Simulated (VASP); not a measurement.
# CsPbCl3 (Pm-3m) in VASP: a series of runs

Runs on CsPbCl3. Level: PBEsol. Tasks: single point.

Everything below comes from runs of VASP 6.6.1. Logs are shortened: lines on timing, memory, paths and dates and some standing lists are left out, and cuts for length are marked.

## (1) The cell of the first run

Symmetry: Pm-3m, No. 221, cubic system. The conventional cell has a = 4.989 Å, b = 4.989 Å, c = 4.989 Å, α = 90.00°, β = 90.00°, γ = 90.00°. Pb (site symmetry m-3m) has 6 Cl at 2.49 Å within 3.3 Å. Cs (site symmetry m-3m) has 12 Cl at 3.53 Å and 8 Pb at 4.32 Å within 4.6 Å. Within 3.3 Å of Cl (site symmetry 4/mmm) lie 2 Pb at 2.49 Å.

## (2) Single point, PBEsol

Contents of INCAR:

```
SYSTEM = CsPbCl3
ALGO = Normal
EDIFF = 1E-6
ENCUT = 520
GGA = PS
ISIF = 2
ISMEAR = -1
LASPH = .True.
LCHARG = .False.
LREAL = .False.
LWAVE = .False.
NBANDS = 30
NELM = 80
PREC = Accurate
SIGMA = 0.05
```

Contents of KPOINTS:

```
k-points
0
Gamma
  5 5 5
  0 0 0
```

Contents of POSCAR:

```
CsPbCl3
1.0
    4.9886664217      0.0000000000      0.0000000000
    0.0000000000      4.9886664217      0.0000000000
    0.0000000000      0.0000000000      4.9886664217
Pb Cs Cl
1 1 3
Direct
    0.5000000000      0.5000000000      0.5000000000
    0.0000000000      0.0000000000      0.0000000000
    0.5000000000      0.0000000000      0.5000000000
    0.0000000000      0.5000000000      0.5000000000
    0.5000000000      0.5000000000      0.0000000000
```

Potentials or basis: VASP PAW PBE potentials, release 64 (Pb_d, Cs_sv, Cl).

Run with:

```sh
> cat potpaw_PBE.64/Pb_d/POTCAR potpaw_PBE.64/Cs_sv/POTCAR potpaw_PBE.64/Cl/POTCAR > POTCAR
> mpirun -np 1 vasp_std > vasp.out
```

OUTCAR:

```text
SYSTEM = CsPbCl3
   EDIFF = 1E-6
   ENCUT = 520
   GGA = PS
   ISIF = 2
   ISMEAR = -1
   LASPH = .True.
   LREAL = .False.
   NELM = 80
   PREC = Accurate

 ion  position               nearest neighbor table
   1  0.500  0.500  0.500-   3 2.49   4 2.49   5 2.49   5 2.49   3 2.49   4 2.49
   2  0.000  0.000  0.000-
   3  0.500  0.000  0.500-   1 2.49   1 2.49
   4  0.000  0.500  0.500-   1 2.49   1 2.49
   5  0.500  0.500  0.000-   1 2.49   1 2.49

  LATTYP: Found a simple cubic cell.
 ALAT       =     4.9886664217

  Lattice vectors:

 A1 = (   4.9886664217,   0.0000000000,   0.0000000000)
 A2 = (   0.0000000000,   4.9886664217,   0.0000000000)
 A3 = (   0.0000000000,   0.0000000000,   4.9886664217)

Analysis of symmetry for initial positions (statically):
=====================================================================
 Subroutine PRICEL returns:
 Original cell was already a primitive cell.

 Routine SETGRP: Setting up the symmetry group for a
 simple cubic supercell.

 Subroutine GETGRP returns: Found 48 space group operations
 (whereof 48 operations were pure point group operations)
 out of a pool of 48 trial point group operations.

The static configuration has the point symmetry O_h .

Analysis of symmetry for dynamics (positions and initial velocities):
=====================================================================
 Subroutine PRICEL returns:
 Original cell was already a primitive cell.

 Routine SETGRP: Setting up the symmetry group for a
 simple cubic supercell.

 Subroutine GETGRP returns: Found 48 space group operations
 (whereof 48 operations were pure point group operations)
 out of a pool of 48 trial point group operations.

The dynamic configuration has the point symmetry O_h .

 Subroutine INISYM returns: Found 48 space group operations
 (whereof 48 operations are pure point group operations),
 and found     1 'primitive' translations

----------------------------------------------------------------------------------------

                                     Primitive cell

  volume of cell :     124.1519

  direct lattice vectors                    reciprocal lattice vectors
     4.988666422  0.000000000  0.000000000     0.200454373  0.000000000  0.000000000
     0.000000000  4.988666422  0.000000000     0.000000000  0.200454373  0.000000000
     0.000000000  0.000000000  4.988666422     0.000000000  0.000000000  0.200454373

  length of vectors
     4.988666422  4.988666422  4.988666422     0.200454373  0.200454373  0.200454373

  position of ions in fractional coordinates (direct lattice)
     0.500000000  0.500000000  0.500000000
     0.000000000  0.000000000  0.000000000
     0.500000000  0.000000000  0.500000000
     0.000000000  0.500000000  0.500000000
     0.500000000  0.500000000  0.000000000

  ion indices of the primitive-cell ions
   primitive index   ion index
                 1           1
                 2           2
                 3           3
                 4           4
                 5           5

----------------------------------------------------------------------------------------

 KPOINTS: k-points

Automatic generation of k-mesh.
 Grid dimensions read from file:
 generate k-points for:    5    5    5

 Generating k-lattice:

  Cartesian coordinates                     Fractional coordinates (reciprocal lattice)
     0.040090875  0.000000000  0.000000000     0.200000000  0.000000000  0.000000000
     0.000000000  0.040090875  0.000000000     0.000000000  0.200000000  0.000000000
     0.000000000  0.000000000  0.040090875     0.000000000  0.000000000  0.200000000

  Length of vectors
     0.040090875  0.040090875  0.040090875

  Shift w.r.t. Gamma in fractional coordinates (k-lattice)
     0.000000000  0.000000000  0.000000000

 Subroutine IBZKPT returns following result:
 ===========================================

 Found     10 irreducible k-points:

 Following reciprocal coordinates:
            Coordinates               Weight
  0.000000  0.000000  0.000000      1.000000
  0.200000  0.000000  0.000000      6.000000
  0.400000  0.000000  0.000000      6.000000
  0.200000  0.200000  0.000000     12.000000
  0.400000  0.200000  0.000000     24.000000
  0.400000  0.400000  0.000000     12.000000
  0.200000  0.200000  0.200000      8.000000
  0.400000  0.200000  0.200000     24.000000
  0.400000  0.400000  0.200000     24.000000
  0.400000  0.400000  0.400000      8.000000
   k-points           NKPTS =     10   k-points in BZ     NKDIM =     10   number of bands    NBANDS=     30
   number of dos      NEDOS =    301   number of ions     NIONS =      5
   total plane-waves  NPLWV =  64000
   dimension x,y,z NGX =    40 NGY =   40 NGZ =   40
   dimension x,y,z NGXF=    80 NGYF=   80 NGZF=   80
   ions per type =               1   1   3
   NGX,Y,Z   is equivalent  to a cutoff of  13.33, 13.33, 13.33 a.u.
   NGXF,Y,Z  is equivalent  to a cutoff of  26.66, 26.66, 26.66 a.u.
 SYSTEM =  CsPbCl3
   PREC   = accura    normal or accurate (medium, high low for compatibility)
   ISTART =      0    job   : 0-new  1-cont  2-samecut
   ICHARG =      2    charge: 1-file 2-atom 10-const
   ISPIN  =      1    spin polarized calculation?
   LNONCOLLINEAR =      F non collinear calculations
   LSORBIT =      F    spin-orbit coupling
   LASPH  =      T    aspherical Exc in radial PAW
   ENCUT  =  520.0 eV  38.22 Ry    6.18 a.u.   9.28  9.28  9.28*2*pi/ulx,y,z
   NELM   =     80;   NELMIN=  2; NELMDL= -5     # of ELM steps
   EDIFF  = 0.1E-05   stopping-criterion for ELM
   LREAL  =      F    real-space projection
   EDIFFG = 0.1E-04   stopping-criterion for IOM
   NSW    =      0    number of steps for IOM
   IBRION =     -1    ionic relax: 0-MD 1-quasi-New 2-CG
   NFREE  =      0    steps in history (QN), initial steepest desc. (CG)
   ISIF   =      2    stress and relaxation
   ISYM   =      2    0-nonsym 1-usesym 2-fastsym
   POTIM  = 0.5000    time-step for ionic-motion
   TEBEG  =    0.0;   TEEND  =   0.0 temperature during run
   PSTRESS=    0.0 pullay stress
   NELECT =      44.0000    total number of electrons
   NUPDOWN=      -1.0000    fix difference up-down
   EMIN   =  10.00;   EMAX   =-10.00  energy-range for DOS
   EFERMI =   0.00;   METHOD = LEGACY
   ISMEAR =    -1;   SIGMA  =   0.05  broadening in eV -4-tet -1-fermi 0-gaus
   EFERMI_NEDOS =   21; number of points for ismear=-14 and -15
   IALGO  =     38    algorithm
   IMIX   =      4    mixing-type and parameters
     AMIX     =   0.40;   BMIX     =  1.00
     AMIX_MAG =   1.60;   BMIX_MAG =  1.00
  volume/ion in A,a.u.               =      24.83       167.56
  Fermi-wavevector in a.u.,A,eV,Ry     =   1.158532  2.189307 18.261681  1.342196
  Thomas-Fermi vector in A             =   2.295133
   LORBIT       =      0    0 simple, 1 ext, 2 COOP (PROOUT), +10 PAW based schemes
   GGA     = PS    functional components
   LHFCALC =     F    Hartree Fock is set to
   AEXX    =    0.0000 exact exchange contribution
   IVDW    =     0    specifies the selected vdW correction
   LEPSILON=     F    determine dielectric tensor
   LRPA    =     F    only Hartree local field effects (RPA)
 non-spin polarized calculation
  energy-cutoff  :      520.00
  volume of cell :      124.15
 maximum number of plane-waves:      3407
 NGX is ok and might be reduce to    40

 number of electron      43.9999994 magnetization

 Free energy of the ion-electron system (eV)
  ---------------------------------------------------
  ext. energy  EPLUGINS =         0.00000000
  ---------------------------------------------------
  free energy    TOTEN  =       -15.99488593 eV

  energy without entropy =      -15.99488593  energy(sigma->0) =      -15.99488593

 E-fermi :   6.6336     XC(G=0):  -9.6752

 val. band max:        5.7410271697   @ k =   0.4000   0.4000   0.4000
 cond. band min:       7.5606587736   @ k =   0.4000   0.4000   0.4000
 fundamental gap:      1.8196316039
 Fermi energy:         6.6335678544

 k-point     1 :       0.0000    0.0000    0.0000
  band No.  band energies     occupation
      1     -16.6638      2.00000
      2     -12.7138      2.00000
      3     -12.7138      2.00000
      4     -12.2662      2.00000
      5     -11.4218      2.00000
      6     -11.4218      2.00000
[... 22 lines left out ...]
     29      13.3081      0.00000
     30      13.3083      0.00000

 k-point     2 :       0.2000    0.0000    0.0000
  band No.  band energies     occupation
      1     -16.6556      2.00000
      2     -12.7125      2.00000
      3     -12.6250      2.00000
      4     -12.1482      2.00000
      5     -11.4259      2.00000
      6     -11.4259      2.00000
[... 22 lines left out ...]
     29      12.2628      0.00000
     30      12.4953      0.00000

 k-point     3 :       0.4000    0.0000    0.0000
  band No.  band energies     occupation
      1     -16.6423      2.00000
      2     -12.7105      2.00000
      3     -12.5628      2.00000
      4     -11.6099      2.00000
      5     -11.4325      2.00000
      6     -11.4325      2.00000
[... 22 lines left out ...]
     29      10.7335      0.00000
     30      11.3968      0.00000

 k-point     4 :       0.2000    0.2000    0.0000
  band No.  band energies     occupation
      1     -16.6484      2.00000
      2     -12.6748      2.00000
      3     -12.5309      2.00000
      4     -12.0707      2.00000
      5     -11.4298      2.00000
      6     -11.4258      2.00000
[... 154 lines left out ...]
     29      11.2260      0.00000
     30      11.8740      0.00000

 k-point     9 :       0.4000    0.4000    0.2000
  band No.  band energies     occupation
      1     -16.6236      2.00000
      2     -12.4551      2.00000
      3     -12.0034      2.00000
      4     -11.4704      2.00000
      5     -11.4426      2.00000
      6     -11.4365      2.00000
[... 22 lines left out ...]
     29      11.2236      0.00000
     30      11.4851      0.00000

 k-point    10 :       0.4000    0.4000    0.4000
  band No.  band energies     occupation
      1     -16.6170      2.00000
      2     -12.0002      2.00000
      3     -12.0002      2.00000
      4     -11.4441      2.00000
      5     -11.4438      2.00000
      6     -11.4438      2.00000
[... 22 lines left out ...]
     29      10.7490      0.00000
     30      11.5319      0.00000

------------------------ aborting loop because EDIFF is reached ----------------------------------------

  FORCE on cell =-STRESS in cart. coord.  units (eV):
  Direction    XX          YY          ZZ          XY          YZ          ZX
  --------------------------------------------------------------------------------------
  -------------------------------------------------------------------------------------
  Total       15.5254629     15.5254629     15.5254629      0.0000000      0.0000000     -0.0000000
  in kB      200.3557196    200.3557196    200.3557196      0.0000000      0.0000000     -0.0000000
  external PRESSURE =     200.3557196 kB  Pullay stress =       0.0000000 kB

 VOLUME and BASIS-vectors are now :
 -----------------------------------------------------------------------------
  energy-cutoff  :      520.00
  volume of cell :      124.15
      direct lattice vectors                 reciprocal lattice vectors
     4.988666422  0.000000000  0.000000000     0.200454373  0.000000000  0.000000000
     0.000000000  4.988666422  0.000000000     0.000000000  0.200454373  0.000000000
     0.000000000  0.000000000  4.988666422     0.000000000  0.000000000  0.200454373

 POSITION                                       TOTAL-FORCE (eV/Angst)
 -----------------------------------------------------------------------------------
      2.49433      2.49433      2.49433         0.000000      0.000000      0.000000
      0.00000      0.00000      0.00000         0.000000      0.000000      0.000000
      2.49433      0.00000      2.49433         0.000000      0.000000      0.000000
      0.00000      2.49433      2.49433         0.000000      0.000000      0.000000
      2.49433      2.49433      0.00000         0.000000      0.000000      0.000000
 -----------------------------------------------------------------------------------
    total drift:                                0.000000      0.000000     -0.000000

  FREE ENERGIE OF THE ION-ELECTRON SYSTEM (eV)
  ---------------------------------------------------
  free  energy   TOTEN  =       -15.9948859318 eV

  energy  without entropy=      -15.9948859275  energy(sigma->0) =      -15.99488593
```

It took 48 s on 1 thread of AMD EPYC 7R43 (Zen 3), shared host; peak memory 0.22 GiB.

Results:

```yaml
Free_energy: -15.9949 eV
Pressure: 20.0 GPa
Band_gap_on_the_k_mesh: 1.82 eV
```

Levels at points of the mesh, in eV from the valence-band top:
```tsv
k point	band 19	band 20	band 21	band 22	band 23	band 24	band 25	band 26
(0.00, 0.00, 0.00)	-4.63	-4.21	-4.21	-4.21	2.31	2.31	2.46	3.46
```

Caveat: the cell stands under pressure; the PAW data sets were made with another functional, which shifts forces and pressure a little; spin-orbit coupling is left out, which moves the levels of the heavy elements; an odd mesh through Γ misses points on the zone boundary, where band edges can lie.

(Part 1 of 2 ends here.)
